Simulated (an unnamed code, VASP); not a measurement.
## Two plane-wave programs on Y2Si3O

INCAR

```
SYSTEM = Y2Si3O
PREC     = Accurate       ! precision mode
ENCUT    = 600            ! plane-wave cutoff, eV
EDIFF    = 1E-7           ! SCF threshold, eV
ISMEAR   = 0              ! smearing method
SIGMA    = 0.1            ! smearing width, eV
LREAL    = .FALSE.        ! projectors in reciprocal space
LASPH    = .TRUE.         ! aspherical terms in the spheres
NELM     = 80             ! most SCF steps
ALGO     = Normal         ! electronic algorithm
ISIF     = 3              ! what is computed and relaxed
LWAVE    = .FALSE.        ! write WAVECAR
LCHARG   = .FALSE.        ! write CHGCAR
GGA      = PE             ! functional
IBRION   = 2              ! ionic algorithm
NSW      = 100            ! ionic steps
EDIFFG   = -0.01          ! ionic threshold
```

File KPOINTS:

```
Automatic mesh
0
G
  12 12 6
  0 0 0
```

The input POSCAR:

```
Y2Si3O
1.0
    4.0157948723      0.0000000000      0.0000000000
   -2.0078974362      3.4777803758      0.0000000000
    0.0000000000      0.0000000000      7.3727453467
Y Si O
2 3 1
Direct
    0.6666666667      0.3333333333      0.8247862935
    0.3333333333      0.6666666667      0.1752137065
    0.6666666667      0.3333333333      0.4082359413
    0.3333333333      0.6666666667      0.5917640587
    0.0000000000      0.0000000000      0.5000000000
    0.0000000000      0.0000000000      0.0000000000
```

Input for the unnamed code:

```yaml
crystal:
  lattice:
    - [4.0157948723, 0.0, 0.0]
    - [-2.0078974362, 3.4777803758, 0.0]
    - [0.0, 0.0, 7.3727453467]
  atoms:
    - { symbol: "Y", position: [0.6666666667, 0.3333333333, 0.8247862935] }
    - { symbol: "Y", position: [0.3333333333, 0.6666666667, 0.1752137065] }
    - { symbol: Si, position: [0.6666666667, 0.3333333333, 0.4082359413] }
    - { symbol: Si, position: [0.3333333333, 0.6666666667, 0.5917640587] }
    - { symbol: Si, position: [0.0, 0.0, 0.5] }
    - { symbol: O, position: [0.0, 0.0, 0.0] }
basis:
  ecutwfc: 420
kpoints:
  mp_grid: { grid: [12, 12, 6] }
hamiltonian:
  xc: pbe
scf:
  occupations: { method: gaussian, width: 0.1 }
output:
  forces: true
  stress: true
  eigenvalues: true
relax:
  adjacent_minimum: "off"
  f_tol: 0.01
  max_steps: 80
  cell: { stress_tol: 0.05 }
```

Change from the starting cell: species swapped into the Li3SmSb2 type (P-3m1, No. 164).

Alike in both runs: task relaxation of cell and atoms; functional PBE; k mesh 12 × 12 × 6; occupations gaussian, width 0.1 eV; no spin polarisation.

```csv
,VASP,unnamed code
version,VASP 6.6.1,unnamed code
potentials or method,"VASP PAW PBE potentials, release 64 (Y_sv, Si, O)","scalar-relativistic, plane waves, PAW"
plane-wave cutoff (eV),600,420
valence electrons in the cell,40,40
```

VASP gave:

- gap on the k mesh at the Fermi level, each at its own relaxed structure (eV): none
- relaxed volume (Å³/atom): 17.19
- relaxed length of the cell vector where the two differ most in proportion (Å): 7.319

What did the unnamed code give for the same quantities?

gap on the k mesh at the Fermi level, each at its own relaxed structure (eV): none; relaxed volume (Å³/atom): 17.22; relaxed length of the cell vector where the two differ most in proportion (Å): 7.324.

A gap of «none» marks a metal or a gap that the smearing closes.

Run times:

|  | unnamed code | VASP |
| --- | --- | --- |
| wall time | 60 s | not given |
| run on | 1 thread | 1 core |
| processor | Intel Xeon Platinum 8488C (Sapphire Rapids) | Intel Xeon 8259CL |
| launch command | `dft run input.yaml --threads 1 --pin off --max-ram 2560MiB --backend cpu --events-out ev --progress --plain --runs-dir out` | `mpirun -np 1 vasp_std > vasp.out` |

Each time is that of a single run on a shared host, so it is rough. The unnamed code's time covers its whole relaxation, of 6 steps. The unnamed code was a development build.
